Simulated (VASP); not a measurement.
Write the native input for VASP 6.6.1 that does the following.

```
Task                   : single point
Functional             : PBE
Potentials or basis    : VASP PAW PBE potentials, release 64 (Mn_pv, F)
Cutoff                 : 520 eV
k mesh                 : 6 × 6 × 8
Occupations            : fermi-dirac, width 0.05 eV
Spin                   : no spin polarisation
Dipole correction      : no
Further INCAR settings : ALGO = Normal; EDIFF = 1e-06; NBANDS = 36
```

The structure of MnF2 lies in POSCAR:

```
MnF2
1.0
    4.8738000000      0.0000000000      0.0000000000
    0.0000000000      4.8738000000      0.0000000000
    0.0000000000      0.0000000000      3.3107000000
Mn F
2 4
Direct
    0.0000000000      0.0000000000      0.0000000000
    0.5000000000      0.5000000000      0.5000000000
    0.3053000000      0.3053000000      0.0000000000
    0.1947000000      0.8053000000      0.5000000000
    0.6947000000      0.6947000000      0.0000000000
    0.8053000000      0.1947000000      0.5000000000
```

One way to write it, as run:

INCAR

```
SYSTEM = MnF2
  PREC = Accurate
  ENCUT = 520
  EDIFF = 1E-6
  ISMEAR = -1
  SIGMA = 0.05
  LREAL = .False.
  LASPH = .True.
  NELM = 80
  ALGO = Normal
  ISIF = 2
  LWAVE = .False.
  LCHARG = .True.
  GGA = PE
  LELF = .True.
  LVHAR = .True.
  NBANDS = 36
```

KPOINTS

```
regular mesh
0
Gamma
  6 6 8
  0 0 0
```

Potentials or basis: VASP PAW PBE potentials, release 64 (Mn_pv, F).

The run is started by

```console
$ cat potpaw_PBE.64/Mn_pv/POTCAR potpaw_PBE.64/F/POTCAR > POTCAR
$ mpirun -np 1 vasp_std > vasp.out
```

Results of the run:

The pressure is -15.7 GPa. The largest force is 0.031 eV/Å and the band gap on the k mesh is zero (bands 27 and 28 overlap by 0.19 eV).

Caveat: the cell stands under tension; the run has no spin polarisation; semilocal functionals often make such compounds metallic where correlation or magnetic order opens a gap, which also shifts bond lengths.

Wall time 42 s on 1 thread of Intel(R) Xeon(R) 6975P-C (Granite Rapids), with other jobs on the host, peak memory 0.25 GiB.
